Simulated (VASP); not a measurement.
Wanted: the native input for a VASP 6.6.1 run.

| Property | Result |
| --- | --- |
| Task | single point |
| Functional | LDA |
| Potentials or basis | VASP PAW LDA potentials, release 64 (Mo_sv, S) |
| Cutoff | 500 eV |
| k mesh | 8 × 8 × 2 |
| Occupations | fermi-dirac, width 0.15 eV |
| Spin | no spin polarisation |
| Dipole correction | no |
| Further INCAR settings | ALGO = Normal; EDIFF = 1e-06; NBANDS = 35 |

The structure of MoS2 lies in POSCAR:

```
MoS2
1.0
    3.1690000000      0.0000000000      0.0000000000
   -1.5845000000      2.7444345046      0.0000000000
    0.0000000000      0.0000000000     12.3240000000
Mo S
2 4
Direct
    0.3333333333      0.6666666667      0.2500000000
    0.6666666667      0.3333333333      0.7500000000
    0.3333333333      0.6666666667      0.6230000000
    0.6666666667      0.3333333333      0.1230000000
    0.3333333333      0.6666666667      0.8770000000
    0.6666666667      0.3333333333      0.3770000000
```

The input as run:

INCAR

```
PREC = Accurate
ENCUT = 500
EDIFF = 1E-6
ISMEAR = -1
SIGMA = 0.15
LREAL = False
LASPH = True
NELM = 120
ALGO = Normal
ISIF = 2
LWAVE = False
LCHARG = False
NBANDS = 35
GGA_COMPAT = False
```

KPOINTS

```
Automatic mesh
0
Gamma
  8 8 2
```

Potentials or basis: VASP PAW LDA potentials, release 64 (Mo_sv, S).

Launch:

```bash
$ cat potpaw_LDA.64/Mo_sv/POTCAR potpaw_LDA.64/S/POTCAR > POTCAR
$ mpirun -np 1 vasp_std > vasp.out
```

Results of the run:

The pressure is -5.6 GPa. The largest force is 0.464 eV/Å and the band gap on the k mesh is 0.92 eV (least direct gap 1.93 eV).

Caveat: the cell stands under tension.

Wall time 57 s on 1 thread of Intel Xeon 8481C (shared host), peak memory 0.21 GiB.
